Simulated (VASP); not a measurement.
BaZrO3, 5 atoms in the cell. The typed cell holds 5 atoms: a = 4.181 Å, b = 4.181 Å, c = 4.181 Å, α = 90.00°, β = 90.00°, γ = 90.00°.  This cell differs from its parent crystal: atom 3 (O) moved by (-0.200, -0.200) A along [1 1 0] and z.

| Property | Result |
| --- | --- |
| Program | VASP 6.6.1 |
| Task | single point |
| Functional | r2SCAN |
| Potentials or basis | VASP PAW PBE potentials, release 64 (Ba_sv, Zr_sv, O) |
| Cutoff | 520 eV |
| k mesh | 6 × 6 × 6 |
| Occupations | gaussian, width 0.05 eV |
| Spin | no spin polarisation |
| Dipole correction | no |
| Further INCAR settings | ALGO = Normal; EDIFF = 1e-07; NBANDS = 28 |

Potentials or basis: VASP PAW PBE potentials, release 64 (Ba_sv, Zr_sv, O).

Run with:

```bash
$ cat potpaw_PBE.64/Ba_sv/POTCAR potpaw_PBE.64/Zr_sv/POTCAR potpaw_PBE.64/O/POTCAR > POTCAR
$ cp INCAR.step1 INCAR
$ mpirun -np 1 vasp_std > vasp.out
$ cp INCAR.step2 INCAR
$ mpirun -np 1 vasp_std > vasp.out
```

Hardware: 1 thread of Intel Xeon 8481C (shared host).

Task: How long does it take, and how much memory?

Result: It took 7.4 min on 1 thread of Intel Xeon 8481C (shared host), peak memory 0.35 GiB. Counts: k points 112.
